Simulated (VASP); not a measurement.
Write the native input for VASP 6.6.1 that does the following.

```
Task                   : single point
Functional             : LDA
Potentials or basis    : VASP PAW LDA potentials, release 64 (Ca_sv, Mg)
Cutoff                 : 520 eV
k mesh                 : 4 × 4 × 4
Occupations            : fermi-dirac, width 0.1 eV
Spin                   : no spin polarisation
Dipole correction      : no
Further INCAR settings : ALGO = Normal; EDIFF = 1e-06; NBANDS = 23
```

The structure of CaMg2 lies in POSCAR:

```
CaMg2
1.0
    6.0045540000      0.0000000000      0.0000000000
   -3.0022770000      5.2000960000      0.0000000000
    0.0000000000      0.0000000000      5.5348020000
Ca Mg
2 4
Direct
    0.3333333333      0.6666666667      0.5000000000
    0.6714742702      0.3429485404      0.5000000000
    0.6915410000      0.0000000000      0.0000000000
    0.0000000000      0.6915410000      0.0000000000
    0.3084590000      0.3084590000      0.0000000000
    0.0000000000      0.0000000000      0.5000000000
```

These files were run (other wordings do the same):

INCAR

```
PREC = Accurate ; ENCUT = 520
EDIFF = 1E-6 ; ISMEAR = -1
SIGMA = 0.1 ; LREAL = F
LASPH = T ; NELM = 60
ALGO = Normal ; ISIF = 2
LWAVE = F ; LCHARG = T
GGA = CA ; LELF = T
LVHAR = T ; NBANDS = 23
```

KPOINTS

```
Automatic mesh
0
Gamma
  4 4 4
```

Potentials or basis: VASP PAW LDA potentials, release 64 (Ca_sv, Mg).

Command:

```sh
$ cat potpaw_LDA.64/Ca_sv/POTCAR potpaw_LDA.64/Mg/POTCAR > POTCAR
$ mpirun -np 1 vasp_std > vasp.out
```

Results of the run:

```
Pressure               : -2.2 GPa
Largest force          : 0.156 eV/Å
Band gap on the k mesh : zero (band 14 reaches 2.29 eV, above the bottom of band 15 at 1.83 eV)
```

Wall time 90 s on 1 thread of Intel(R) Xeon(R) Platinum 8259CL CPU @ 2.50GHz (Skylake/Cascade Lake) (shared host), peak memory 0.3 GiB.
